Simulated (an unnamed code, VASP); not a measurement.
## P: VASP beside the unnamed code

INCAR

```
PREC = Accurate
ENCUT = 520
EDIFF = 1E-7
ISMEAR = 0
SIGMA = 0.05
LREAL = F
LASPH = T
NELM = 60
ALGO = Normal
ISIF = 2
LWAVE = F
LCHARG = F
GGA = PS
NBANDS = 18
```

Contents of KPOINTS:

```
Automatic mesh
0
Gamma
  8 1 6
```

File POSCAR:

```
P
1.0
    3.2843671017      0.0000000000      0.0000000000
    0.0000000000     34.8747470704      0.0000000000
    0.0000000000      0.0000000000      4.4369100789
P
4
Direct
   -0.1291768111      0.9575222574      0.5826201292
    0.0000000000      0.0303123764      0.4173798708
    0.5000000000      0.0303123764      0.0826201292
    0.5000000000      0.9696876236      0.9173798708
```

Input for the unnamed code:

```yaml
crystal:
  lattice:
    - [3.2843671017, 0.0, 0.0]
    - [0.0, 34.8747470704, 0.0]
    - [0.0, 0.0, 4.4369100789]
  atoms:
    - { symbol: P, position: [-0.1291768111, 0.9575222574, 0.5826201292] }
    - { symbol: P, position: [0.0, 0.0303123764, 0.4173798708] }
    - { symbol: P, position: [0.5, 0.0303123764, 0.0826201292] }
    - { symbol: P, position: [0.5, 0.9696876236, 0.9173798708] }
basis:
  ecutwfc: 420
kpoints:
  mp_grid: { grid: [8, 1, 6] }
hamiltonian:
  xc: pbesol
scf:
  occupations: { method: gaussian, width: 0.05 }
output:
  forces: true
  stress: true
  eigenvalues: true
```

Alike in both runs: task single point; functional PBEsol; k mesh 8 × 1 × 6; occupations gaussian, width 0.05 eV; no spin polarisation.

|  | VASP | unnamed code |
| --- | --- | --- |
| version | VASP 6.6.1 | unnamed code |
| potentials or method | VASP PAW PBE potentials, release 64 (P) | scalar-relativistic, plane waves, PAW |
| plane-wave cutoff (eV) | 520 | 420 |
| valence electrons in the cell | 20 | 20 |

```csv
,VASP,unnamed code,unnamed code less VASP
gap on the k mesh at the Fermi level (eV),0.07,0.07,-0.003
least direct gap on the mesh (eV),0.68,0.68,+0.001
rms of the force components (eV/Å),1.588,1.595,+0.0075
```

VASP's potentials were made for PBE, not for PBEsol. Atom by atom the forces differ by 0.019 eV/Å (rms over components). The functional is the same, so the differences come from potentials, cutoffs and numerics.

Cost of the runs:

|  | VASP | unnamed code |
| --- | --- | --- |
| wall time | not given | 12 s |
| run on | 1 core | 1 thread |
| processor | AMD EPYC 9R45 (Zen 5) | Intel Xeon Platinum 8488C (Sapphire Rapids) |
| launch command | `mpirun -np 1 vasp_std > vasp.out` | `dft run input.yaml --threads 1 --pin off --max-ram 2560MiB --backend cpu --events-out ev --progress --plain --runs-dir out` |

Each time is that of a single run on a host shared with other jobs, which can slow it. A time includes anything else that the run computed. The unnamed code was a development build. These times show the scale of the cost.
